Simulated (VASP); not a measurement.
Runs of VASP 6.6.1 on PbS. The structure is that of space group Fm-3m (No. 225), or close to it. The cells are those of the table. 

| level | cell | k mesh | cutoff (eV) | gap on the mesh (eV) | pressure (GPa) |
| --- | --- | --- | --- | --- | --- |
| PBE | a = 4.248 Å, angles 60.0°, 2 atoms | 6 × 6 × 6 | 500 | 0.50 | -0.1 |
| PBE | a = 4.290 Å, angles 60.0°, 2 atoms | 6 × 6 × 6 | 500 | 0.59 | (b) |
| PBE | a = 4.205 Å, angles 60.0°, 2 atoms | 6 × 6 × 6 | 500 | 0.39 | 1.6 |
| r2SCAN | a = 4.182 Å, angles 60.0°, 2 atoms | 6 × 6 × 6 | 550 | 0.59 | 1.9 |
| PBE | a = 4.332 Å, angles 60.0°, 2 atoms | 6 × 6 × 6 | 500 | 0.67 | -2.8 |
| r2SCAN | a = 4.225 Å, angles 60.0°, 2 atoms | 8 × 8 × 8 | 550 | 0.70 | 0.0 |
| r2SCAN | a = 4.138 Å, angles 60.0°, 2 atoms | 6 × 6 × 6 | 550 | 0.46 | 4.1 |
| PBE | a = 4.225 Å, angles 60.0°, 2 atoms | 8 × 8 × 8 | 500 | 0.44 | 0.9 |
| r2SCAN | a = 4.307 Å, angles 60.0°, 2 atoms | 6 × 6 × 6 | 550 | 0.89 | (a) |
| r2SCAN | a = 4.225 Å, angles 60.0°, 2 atoms | 6 × 6 × 6 | 550 | 0.70 | 0.0 |
| PBE | a = 4.161 Å, angles 60.0°, 2 atoms | 6 × 6 × 6 | 500 | 0.28 | 3.7 |
| r2SCAN | a = 4.266 Å, angles 60.0°, 2 atoms | 6 × 6 × 6 | 550 | 0.81 | -1.6 |

Alike in all rows: task single point; potentials or basis VASP PAW PBE potentials, release 64 (Pb_d, S); no spin polarisation; smearing gaussian 0.01 eV.

Question: Estimate the missing entries.

Answer: (a) -3.0; (b) -1.5.

Caveats: spin-orbit coupling is left out, which moves the levels of the heavy elements; the PAW data sets were made with another functional, which shifts forces and pressure a little (at least some runs); the cell stands under pressure (at least some runs).

A k mesh can miss the band edges, and the runs leave out spin-orbit coupling on Pb.

Wall times with 2 atoms in the input: PBE single point (6 runs), 13 to 21 s each; r2SCAN single point (6 runs), 43 to 83 s each. They ran on one MPI rank of Intel Xeon 8259CL. Launch command: `mpirun -np 1 vasp_std > vasp.out`. The times give a sense of scale, and aren't a controlled comparison. The hosts were shared with other jobs, which can slow a run.
